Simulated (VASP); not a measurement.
# Lu2Tl (P6_3/mmc) in VASP: further runs

Runs on Lu2Tl. Level: PBEsol. Tasks: single point.

Everything below comes from runs of VASP 6.6.1. Logs are shortened: lines on timing, memory, paths and dates and some standing lists are left out, and cuts for length are marked.

**1. The cell of the first run**

It takes space group P6_3/mmc (No. 194, hexagonal). The conventional cell has a = 5.199 Å, b = 5.199 Å, c = 6.538 Å, α = 90.00°, β = 90.00°, γ = 120.00°. Lu (site symmetry -3m) has 8 Lu at 3.27 to 3.42 Å and 6 Tl at 3.42 Å within 4.3 Å. Lu (site symmetry -6m2) has 5 Tl at 3.00 to 3.27 Å and 6 Lu at 3.42 Å within 4.0 Å. Tl (site symmetry -6m2) has 11 Lu at 3.00 to 3.42 Å within 4.0 Å.

**2. Single point, PBEsol**

INCAR

```
PREC     = Accurate       # precision mode
ENCUT    = 600            # plane-wave cutoff, eV
EDIFF    = 1E-6           # SCF threshold, eV
ISMEAR   = -1             # smearing method
SIGMA    = 0.1            # smearing width, eV
LREAL    = False          # projectors in reciprocal space
LASPH    = True           # aspherical terms in the spheres
NELM     = 120            # most SCF steps
ALGO     = Normal         # electronic algorithm
ISIF     = 2              # what is computed and relaxed
LWAVE    = False          # write WAVECAR
LCHARG   = False          # write CHGCAR
GGA      = PS             # functional
NBANDS   = 72             # bands
GGA_COMPAT= False
```

KPOINTS

```
regular mesh
0
Gamma
  4 4 3
```

POSCAR

```
Lu2Tl
1.0
    2.5996313990      4.5026936639      0.0000000000
   -2.5996313990      4.5026936639      0.0000000000
    0.0000000000      0.0000000000      6.5380411643
Lu Tl
4 2
Direct
    0.0000000000      0.0000000000      0.0000000000
    0.0000000000      0.0000000000      0.5000000000
    0.3333333333      0.3333333333      0.7500000000
    0.6666666667      0.6666666667      0.2500000000
    0.3333333333      0.3333333333      0.2500000000
    0.6666666667      0.6666666667      0.7500000000
```

Potentials or basis: VASP PAW PBE potentials, release 64 (Lu, Tl_d).

Command:

```bash
$ cat potpaw_PBE.64/Lu/POTCAR potpaw_PBE.64/Tl_d/POTCAR > POTCAR
$ mpirun -np 1 vasp_std > vasp.out
```

OUTCAR:

```text
PREC = Accurate
   ENCUT = 600
   EDIFF = 1E-6
   ISMEAR = -1
   LREAL = False
   LASPH = True
   NELM = 120
   ISIF = 2
   GGA = PS

 ion  position               nearest neighbor table
   1  0.000  0.000  0.000-   2 3.27   2 3.27   4 3.42   5 3.42   6 3.42   3 3.42   4 3.42   6 3.42
                             4 3.42   6 3.42   3 3.42   5 3.42   3 3.42   5 3.42
   2  0.000  0.000  0.500-   1 3.27   1 3.27   4 3.42   5 3.42   6 3.42   3 3.42   4 3.42   6 3.42
                             4 3.42   6 3.42   3 3.42   5 3.42   3 3.42   5 3.42
   3  0.333  0.333  0.750-   6 3.00   6 3.00   6 3.00   5 3.27   5 3.27   2 3.42   1 3.42   2 3.42
                             1 3.42   2 3.42   1 3.42
   4  0.667  0.667  0.250-   5 3.00   5 3.00   5 3.00   6 3.27   6 3.27   2 3.42   1 3.42   1 3.42
                             2 3.42   1 3.42   2 3.42
   5  0.333  0.333  0.250-   4 3.00   4 3.00   4 3.00   3 3.27   3 3.27   2 3.42   1 3.42   2 3.42
                             1 3.42   2 3.42   1 3.42
   6  0.667  0.667  0.750-   3 3.00   3 3.00   3 3.00   4 3.27   4 3.27   2 3.42   1 3.42   1 3.42
                             2 3.42   1 3.42   2 3.42

  LATTYP: Found a hexagonal cell.
 ALAT       =     5.1992627979
 C/A-ratio  =     1.2574938830

  Lattice vectors:

 A1 = (   2.5996313990,  -4.5026936639,   0.0000000000)
 A2 = (   2.5996313990,   4.5026936639,   0.0000000000)
 A3 = (   0.0000000000,   0.0000000000,   6.5380411643)

Analysis of symmetry for initial positions (statically):
=====================================================================
 Subroutine PRICEL returns:
 Original cell was already a primitive cell.

 Routine SETGRP: Setting up the symmetry group for a
 hexagonal supercell.

 Subroutine GETGRP returns: Found 24 space group operations
 (whereof 12 operations were pure point group operations)
 out of a pool of 24 trial point group operations.

The static configuration has the point symmetry D_3d.
 The point group associated with its full space group is D_6h.

Analysis of symmetry for dynamics (positions and initial velocities):
=====================================================================
 Subroutine PRICEL returns:
 Original cell was already a primitive cell.

 Routine SETGRP: Setting up the symmetry group for a
 hexagonal supercell.

 Subroutine GETGRP returns: Found 24 space group operations
 (whereof 12 operations were pure point group operations)
 out of a pool of 24 trial point group operations.

The dynamic configuration has the point symmetry D_3d.
 The point group associated with its full space group is D_6h.

 Subroutine INISYM returns: Found 24 space group operations
 (whereof 12 operations are pure point group operations),
 and found     1 'primitive' translations

----------------------------------------------------------------------------------------

                                     Primitive cell

  volume of cell :     153.0600

  direct lattice vectors                    reciprocal lattice vectors
     2.599631399  4.502693664  0.000000000     0.192334960  0.111044641  0.000000000
    -2.599631399  4.502693664  0.000000000    -0.192334960  0.111044641  0.000000000
     0.000000000  0.000000000  6.538041164     0.000000000  0.000000000  0.152951010

  length of vectors
     5.199262798  5.199262798  6.538041164     0.222089281  0.222089281  0.152951010

  position of ions in fractional coordinates (direct lattice)
     0.000000000  0.000000000  0.000000000
     0.000000000  0.000000000  0.500000000
     0.333333333  0.333333333  0.750000000
     0.666666667  0.666666667  0.250000000
     0.333333333  0.333333333  0.250000000
     0.666666667  0.666666667  0.750000000

  ion indices of the primitive-cell ions
   primitive index   ion index
                 1           1
                 2           2
                 3           3
                 4           4
                 5           5
                 6           6

----------------------------------------------------------------------------------------

 KPOINTS: regular mesh

Automatic generation of k-mesh.
 Grid dimensions read from file:
 generate k-points for:    4    4    3

 Generating k-lattice:

  Cartesian coordinates                     Fractional coordinates (reciprocal lattice)
     0.048083740  0.027761160  0.000000000     0.250000000  0.000000000  0.000000000
    -0.048083740  0.027761160  0.000000000     0.000000000  0.250000000  0.000000000
     0.000000000  0.000000000  0.050983670     0.000000000  0.000000000  0.333333333

  Length of vectors
     0.055522320  0.055522320  0.050983670

  Shift w.r.t. Gamma in fractional coordinates (k-lattice)
     0.000000000  0.000000000  0.000000000

 Subroutine IBZKPT returns following result:
 ===========================================

 Found      8 irreducible k-points:

 Following reciprocal coordinates:
            Coordinates               Weight
  0.000000  0.000000  0.000000      1.000000
  0.250000 -0.000000  0.000000      6.000000
  0.500000 -0.000000  0.000000      3.000000
  0.500000  0.250000  0.000000      6.000000
  0.000000  0.000000  0.333333      2.000000
  0.250000 -0.000000  0.333333     12.000000
  0.500000 -0.000000  0.333333      6.000000
  0.500000  0.250000  0.333333     12.000000
   k-points           NKPTS =      8   k-points in BZ     NKDIM =      8   number of bands    NBANDS=     72
   number of dos      NEDOS =    301   number of ions     NIONS =      6
   total plane-waves  NPLWV =  95256
   dimension x,y,z NGX =    42 NGY =   42 NGZ =   54
   dimension x,y,z NGXF=    84 NGYF=   84 NGZF=  108
   ions per type =               4   2
   NGX,Y,Z   is equivalent  to a cutoff of  13.43, 13.43, 13.73 a.u.
   NGXF,Y,Z  is equivalent  to a cutoff of  26.86, 26.86, 27.46 a.u.
 SYSTEM =  unknown system
   PREC   = accura    normal or accurate (medium, high low for compatibility)
   ISTART =      0    job   : 0-new  1-cont  2-samecut
   ICHARG =      2    charge: 1-file 2-atom 10-const
   ISPIN  =      1    spin polarized calculation?
   LNONCOLLINEAR =      F non collinear calculations
   LSORBIT =      F    spin-orbit coupling
   LASPH  =      T    aspherical Exc in radial PAW
   ENCUT  =  600.0 eV  44.10 Ry    6.64 a.u.  10.38 10.38 13.06*2*pi/ulx,y,z
   NELM   =    120;   NELMIN=  2; NELMDL= -5     # of ELM steps
   EDIFF  = 0.1E-05   stopping-criterion for ELM
   LREAL  =      F    real-space projection
   EDIFFG = 0.1E-04   stopping-criterion for IOM
   NSW    =      0    number of steps for IOM
   IBRION =     -1    ionic relax: 0-MD 1-quasi-New 2-CG
   NFREE  =      0    steps in history (QN), initial steepest desc. (CG)
   ISIF   =      2    stress and relaxation
   ISYM   =      2    0-nonsym 1-usesym 2-fastsym
   POTIM  = 0.5000    time-step for ionic-motion
   TEBEG  =    0.0;   TEEND  =   0.0 temperature during run
   PSTRESS=    0.0 pullay stress
   NELECT =     126.0000    total number of electrons
   NUPDOWN=      -1.0000    fix difference up-down
   EMIN   =  10.00;   EMAX   =-10.00  energy-range for DOS
   EFERMI =   0.00;   METHOD = LEGACY
   ISMEAR =    -1;   SIGMA  =   0.10  broadening in eV -4-tet -1-fermi 0-gaus
   EFERMI_NEDOS =   21; number of points for ismear=-14 and -15
   IALGO  =     38    algorithm
   IMIX   =      4    mixing-type and parameters
     AMIX     =   0.40;   BMIX     =  1.00
     AMIX_MAG =   1.60;   BMIX_MAG =  1.00
  volume/ion in A,a.u.               =      25.51       172.15
  Fermi-wavevector in a.u.,A,eV,Ry     =   1.534303  2.899412 32.029271  2.354085
  Thomas-Fermi vector in A             =   2.641250
   LORBIT       =      0    0 simple, 1 ext, 2 COOP (PROOUT), +10 PAW based schemes
   GGA     = PS    functional components
   LHFCALC =     F    Hartree Fock is set to
   AEXX    =    0.0000 exact exchange contribution
   IVDW    =     0    specifies the selected vdW correction
   LEPSILON=     F    determine dielectric tensor
   LRPA    =     F    only Hartree local field effects (RPA)
 non-spin polarized calculation
  energy-cutoff  :      600.00
  volume of cell :      153.06
 maximum number of plane-waves:      5121
 NGX is ok and might be reduce to    42

 number of electron     125.9999994 magnetization

 Free energy of the ion-electron system (eV)
  ---------------------------------------------------
  ext. energy  EPLUGINS =         0.00000000
  ---------------------------------------------------
  free energy    TOTEN  =       -26.78436412 eV

  energy without entropy =      -26.60338027  energy(sigma->0) =      -26.69387219

 E-fermi :   4.5161     XC(G=0): -11.2858

 val. band max:        4.4915599888   @ k =   0.5000   0.2500   0.0000
 cond. band min:       4.5419439413   @ k =   0.0000   0.0000   0.0000
 fundamental gap:      0.0503839525
 Fermi energy:         4.5160530576

 k-point     1 :       0.0000    0.0000    0.0000
  band No.  band energies     occupation
      1     -52.0281      2.00000
      2     -52.0211      2.00000
      3     -51.9760      2.00000
      4     -51.9620      2.00000
      5     -22.8350      2.00000
      6     -22.8350      2.00000
[... 64 lines left out ...]
     71       7.4614      0.00000
     72       8.3216      0.00000

 k-point     2 :       0.2500   -0.0000    0.0000
  band No.  band energies     occupation
      1     -52.0254      2.00000
      2     -52.0212      2.00000
      3     -51.9786      2.00000
      4     -51.9619      2.00000
      5     -22.8836      2.00000
      6     -22.8543      2.00000
[... 64 lines left out ...]
     71       7.4742      0.00000
     72       7.5857      0.00000

 k-point     3 :       0.5000   -0.0000    0.0000
  band No.  band energies     occupation
      1     -52.0221      2.00000
      2     -52.0215      2.00000
      3     -51.9816      2.00000
      4     -51.9619      2.00000
      5     -22.9202      2.00000
      6     -22.8707      2.00000
[... 64 lines left out ...]
     71       7.5040      0.00000
     72       7.7169      0.00000

 k-point     4 :       0.5000    0.2500    0.0000
  band No.  band energies     occupation
      1     -52.0223      2.00000
      2     -52.0213      2.00000
      3     -51.9816      2.00000
      4     -51.9619      2.00000
      5     -22.9140      2.00000
      6     -22.8469      2.00000
[... 64 lines left out ...]
     71       7.2484      0.00000
     72       7.6624      0.00000

 k-point     5 :       0.0000    0.0000    0.3333
  band No.  band energies     occupation
      1     -52.0261      2.00000
      2     -52.0226      2.00000
      3     -51.9728      2.00000
      4     -51.9658      2.00000
      5     -22.8129      2.00000
      6     -22.8129      2.00000
[... 64 lines left out ...]
     71       8.3417      0.00000
     72       8.3492      0.00000

 k-point     6 :       0.2500   -0.0000    0.3333
  band No.  band energies     occupation
      1     -52.0241      2.00000
      2     -52.0220      2.00000
      3     -51.9747      2.00000
      4     -51.9663      2.00000
      5     -22.8283      2.00000
      6     -22.8269      2.00000
[... 64 lines left out ...]
     71       7.3702      0.00000
     72       7.5317      0.00000

 k-point     7 :       0.5000   -0.0000    0.3333
  band No.  band energies     occupation
      1     -52.0219      2.00000
      2     -52.0216      2.00000
      3     -51.9767      2.00000
      4     -51.9669      2.00000
      5     -22.8501      2.00000
      6     -22.8417      2.00000
[... 64 lines left out ...]
     71       7.4354      0.00000
     72       7.4991      0.00000

 k-point     8 :       0.5000    0.2500    0.3333
  band No.  band energies     occupation
      1     -52.0220      2.00000
      2     -52.0215      2.00000
      3     -51.9767      2.00000
      4     -51.9669      2.00000
      5     -22.8562      2.00000
      6     -22.8339      2.00000
[... 64 lines left out ...]
     71       7.1274      0.00000
     72       7.7970      0.00000

------------------------ aborting loop because EDIFF is reached ----------------------------------------

  FORCE on cell =-STRESS in cart. coord.  units (eV):
  Direction    XX          YY          ZZ          XY          YZ          ZX
  --------------------------------------------------------------------------------------
  -------------------------------------------------------------------------------------
  Total        0.1714178      0.1714178      0.1484573     -0.0000000     -0.0000000      0.0000000
  in kB        1.7943395      1.7943395      1.5539979     -0.0000000     -0.0000000      0.0000000
  external PRESSURE =       1.7142256 kB  Pullay stress =       0.0000000 kB

 VOLUME and BASIS-vectors are now :
 -----------------------------------------------------------------------------
  energy-cutoff  :      600.00
  volume of cell :      153.06
      direct lattice vectors                 reciprocal lattice vectors
     2.599631399  4.502693664  0.000000000     0.192334960  0.111044641  0.000000000
    -2.599631399  4.502693664  0.000000000    -0.192334960  0.111044641  0.000000000
     0.000000000  0.000000000  6.538041164     0.000000000  0.000000000  0.152951010

 POSITION                                       TOTAL-FORCE (eV/Angst)
 -----------------------------------------------------------------------------------
      0.00000      0.00000      0.00000        -0.000000      0.000000      0.000000
      0.00000      0.00000      3.26902        -0.000000      0.000000      0.000000
      0.00000      3.00180      4.90353         0.000000      0.000000      0.000000
      0.00000      6.00359      1.63451         0.000000     -0.000000     -0.000000
      0.00000      3.00180      1.63451        -0.000000     -0.000000     -0.000000
      0.00000      6.00359      4.90353        -0.000000      0.000000     -0.000000
 -----------------------------------------------------------------------------------
    total drift:                               -0.000000     -0.000001     -0.000000

  FREE ENERGIE OF THE ION-ELECTRON SYSTEM (eV)
  ---------------------------------------------------
  free  energy   TOTEN  =       -26.7843641187 eV

  energy  without entropy=      -26.6033802660  energy(sigma->0) =      -26.69387219
```

Wall time 3.6 min (1 thread of Intel Xeon 8481C, shared host); peak memory 0.34 GiB.

Results:

```
Free energy            : -26.7844 eV
Pressure               : 0.2 GPa
Band gap on the k mesh : zero (bands 63 and 64 overlap by 0.36 eV)
```

Levels at points of the mesh, in eV from the Fermi level:
| k point | band 60 | band 61 | band 62 | band 63 | band 64 | band 65 | band 66 | band 67 |
| --- | --- | --- | --- | --- | --- | --- | --- | --- |
| (0.00, 0.00, 0.00) | -1.11 | -0.82 | -0.82 | -0.13 | -0.13 | 0.03 | 0.03 | 1.19 |
| (0.50, 0.00, 0.00) | -1.48 | -1.32 | -0.94 | -0.85 | 0.25 | 0.74 | 0.96 | 1.11 |

Caveat: the PAW data sets were made with another functional, which shifts forces and pressure a little; spin-orbit coupling is left out, which moves the levels of the heavy elements.

**3. Single point, PBEsol**

INCAR

```
SYSTEM = Lu2Tl
  ALGO = Normal
  EDIFF = 1E-6
  ENCUT = 600
  GGA = PS
  GGA_COMPAT = .FALSE.
  ISIF = 2
  ISMEAR = -1
  LASPH = .TRUE.
  LCHARG = .FALSE.
  LREAL = .FALSE.
  LWAVE = .FALSE.
  NBANDS = 72
  NELM = 120
  PREC = Accurate
  SIGMA = 0.1
```

KPOINTS

```
k-points
0
G
  4 4 3
  0 0 0
```

POSCAR: that of step 2 with these lines changed.

```diff
@@ -2,5 +2,5 @@
 1.0
-    2.5996313990      4.5026936639      0.0000000000
-   -2.5996313990      4.5026936639      0.0000000000
-    0.0000000000      0.0000000000      6.5380411643
+    2.5996333583      4.5026970576      0.0000000000
+   -2.5996333583      4.5026970576      0.0000000000
+    0.0000000000      0.0000000000      6.5380466906
 Lu Tl
```

Potentials or basis: VASP PAW PBE potentials, release 64 (Lu, Tl_d).

Command:

```bash
$ cat potpaw_PBE.64/Lu/POTCAR potpaw_PBE.64/Tl_d/POTCAR > POTCAR
$ mpirun -np 1 vasp_std > vasp.out
```

Run time: 2.9 min. Hardware: 1 thread of Intel Xeon 8481C, shared host; peak memory 0.34 GiB.

The run converged. Its results:

```yaml
Free_energy: -26.7844 eV
Pressure: 0.2 GPa
Band_gap_on_the_k_mesh: zero (bands 63 and 64 overlap by 0.36 eV)
```

Levels at points of the mesh, in eV from the Fermi level:
| k point | band 59 | band 60 | band 61 | band 62 | band 63 | band 64 | band 65 | band 66 | band 67 | band 68 |
| --- | --- | --- | --- | --- | --- | --- | --- | --- | --- | --- |
| (0.00, 0.00, 0.00) | -2.14 | -1.11 | -0.82 | -0.82 | -0.13 | -0.13 | 0.03 | 0.03 | 1.19 | 2.26 |
| (0.50, 0.00, 0.00) | -1.73 | -1.48 | -1.32 | -0.94 | -0.85 | 0.25 | 0.74 | 0.96 | 1.11 | 1.40 |

Caveat: the PAW data sets were made with another functional, which shifts forces and pressure a little; spin-orbit coupling is left out, which moves the levels of the heavy elements.

The gap in the log of VASP goes by the Fermi energy; the results here count the filled bands.